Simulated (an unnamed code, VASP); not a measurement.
# One calculation of Ca2AlO, two programs

```
Ca Al O
1.0
     4.50959    0.00000    0.00000
     0.00000    4.50959    0.00000
     0.00000    0.00000    3.73072
Ca Al O
2 1 1
Direct
  0.00000 0.50000 0.00000
  0.50000 0.00000 0.00000
  0.50000 0.50000 0.00000
  0.00000 0.00000 0.00000
```

Alike in both runs: task relaxation of cell and atoms; functional PBE; k mesh 4 × 4 × 6; occupations gaussian, width 0.1 eV; no spin polarisation.

|  | VASP | unnamed code |
| --- | --- | --- |
| version | VASP 6.6.1 | unnamed code |
| potentials or method | VASP PAW PBE potentials, release 64 (Ca_sv, Al, O), cutoff 600 eV | scalar-relativistic, plane waves, PAW |
| valence electrons in the cell | 29 | 29 |

```csv
,VASP,unnamed code,unnamed code less VASP
"gap on the k mesh at the Fermi level, each at its own relaxed structure (eV)",none,none,-
relaxed volume (Å³/atom),26.50,26.77,+0.276
relaxed cell length with the largest relative difference (Å),3.621,3.635,+0.0135
```

A gap of «none» marks a metal or a gap that the smearing closes.

Noted on VASP's run: the volume moved by over 15 %.

Cost of the runs:

- unnamed code: 59 s of wall time on 1 thread of an Intel Xeon at 2.5 GHz (Skylake/Cascade Lake), started by `dft run input.yaml --threads 1 --pin off --max-ram 2560MiB --backend cpu --events-out ev --progress --plain --runs-dir out`.

Each time is that of a single run on a shared host, so it is rough. The unnamed code's time covers its whole relaxation, of 11 steps. The unnamed code was a development build. These times show the scale of the cost.
